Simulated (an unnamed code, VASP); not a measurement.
**In2GaN3: VASP beside the unnamed code**

The input POSCAR:

```
In2GaN3
1.0
   -1.6837602944      1.6837602944      7.2288609620
    1.6837602944     -1.6837602944      7.2288609620
    1.6837602944      1.6837602944     -7.2288609620
Ga N In
1 3 2
Direct
    0.0000000000      0.0000000000      0.0000000000
    0.4296274191      0.9296274191      0.5000000000
    0.7500000000      0.2500000000      0.5000000000
    0.0703725809      0.5703725809      0.5000000000
    0.3395418763      0.3395418763      0.0000000000
    0.6604581237      0.6604581237      0.0000000000
```

File INCAR.step1:

```
  PREC = Accurate
  ENCUT = 520
  ISMEAR = -1
  SIGMA = 0.02
  LREAL = F
  LASPH = T
  NELM = 100
  NBANDS = 36
  GGA = PE
  ALGO = Normal
  EDIFF = 1E-4
  LWAVE = T
  LCHARG = F
```

File INCAR.step2:

```
  PREC = Accurate
  ENCUT = 520
  EDIFF = 1E-6
  ISMEAR = -1
  SIGMA = 0.02
  LREAL = F
  LASPH = T
  NELM = 100
  ALGO = Normal
  ISIF = 2
  LWAVE = F
  LCHARG = F
  METAGGA = R2SCAN
  LMIXTAU = T
  NBANDS = 36
  ISTART = 1
```

The input KPOINTS:

```
regular mesh
0
Gamma
  8 8 8
```

Input for the unnamed code:

```yaml
crystal:
  lattice:
    - [-1.6837602944, 1.6837602944, 7.228860962]
    - [1.6837602944, -1.6837602944, 7.228860962]
    - [1.6837602944, 1.6837602944, -7.228860962]
  atoms:
    - { symbol: Ga, position: [0.0, 0.0, 0.0] }
    - { symbol: "N", position: [0.4296274191, 0.9296274191, 0.5] }
    - { symbol: In, position: [0.3395418763, 0.3395418763, 0.0] }
    - { symbol: "N", position: [0.75, 0.25, 0.5] }
    - { symbol: In, position: [0.6604581237, 0.6604581237, 0.0] }
    - { symbol: "N", position: [0.0703725809, 0.5703725809, 0.5] }
kpoints:
  mp_grid: { grid: [8, 8, 8] }
hamiltonian:
  xc: r2scan
scf:
  occupations: { method: fermi_dirac, width: 0.02 }
  n_extra_bands: 5
output:
  forces: true
  stress: true
  eigenvalues: true
```

Alike in both runs: task single point; functional r2SCAN; k mesh 8 × 8 × 8; occupations fermi-dirac, width 0.02 eV; no spin polarisation.

|  | VASP | unnamed code |
| --- | --- | --- |
| version | VASP 6.6.1 | unnamed code |
| potentials or method | VASP PAW PBE potentials, release 64 (Ga_d, N, In_d) | plane waves, PAW |
| plane-wave cutoff (eV) | 520 | 500 |
| valence electrons in the cell | 54 | 54 |

|  | VASP | unnamed code | unnamed code less VASP |
| --- | --- | --- | --- |
| pressure (GPa) | 5.8 | 5.1 | -0.67 |
| rms of the force components (eV/Å) | 0.010 | 0.016 | +0.0065 |

VASP's potentials were made for PBE, not for r2SCAN.

Run times:

|  | VASP | unnamed code |
| --- | --- | --- |
| wall time | not given | 15 s |
| run on | 1 core | 2 threads |
| processor | Intel Xeon 6975P-C (Granite Rapids) | Arm Neoverse V2 |
| launch command | `mpirun -np 1 vasp_std > vasp.out` | `dft run input.yaml --threads 2 --pin off --max-ram 3686MiB --backend cpu --events-out ev --progress --plain --runs-dir out` |

Each time is that of a single run on a host shared with other jobs, which can slow it. A time includes anything else that the run computed. The unnamed code was a development build.
